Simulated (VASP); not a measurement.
Here is a VASP 6.6.1 calculation.

INCAR

```
SYSTEM = Tl
  PREC = Accurate
  ENCUT = 500
  EDIFF = 1E-6
  ISMEAR = -1
  SIGMA = 0.1
  LREAL = .FALSE.
  LASPH = .TRUE.
  NELM = 120
  ALGO = Normal
  ISIF = 2
  LWAVE = .FALSE.
  LCHARG = .FALSE.
  NBANDS = 20
  GGA_COMPAT = .FALSE.
```

KPOINTS

```
regular mesh
0
G
  10 10 10
  0 0 0
```

File POSCAR:

```
Tl
1.0
    0.0000000000      2.5463857072      2.5463857072
    2.5463857072      0.0000000000      2.5463857072
    2.5463857072      2.5463857072      0.0000000000
Tl
2
Direct
   -0.1250000000     -0.1250000000     -0.1250000000
    0.1250000000      0.1250000000      0.1250000000
```

Potentials or basis: VASP PAW LDA potentials, release 64 (Tl_d).

Command:

```sh
$ cat potpaw_LDA.64/Tl_d/POTCAR > POTCAR
$ mpirun -np 1 vasp_std > vasp.out
```

(1) Predict the pressure.

(2) What does it give for the band gap on the k mesh?

Results:

(1) 207.4 GPa.

(2) zero (bands 13 and 14 overlap by 10.09 eV).

Caveat: the cell stands under pressure; spin-orbit coupling is left out, which moves the levels of the heavy elements.

Cost: the LDA single point behind this (2 atoms in its input) took 21 s on one MPI rank of Intel Xeon (Emerald Rapids). The host was shared with other jobs.
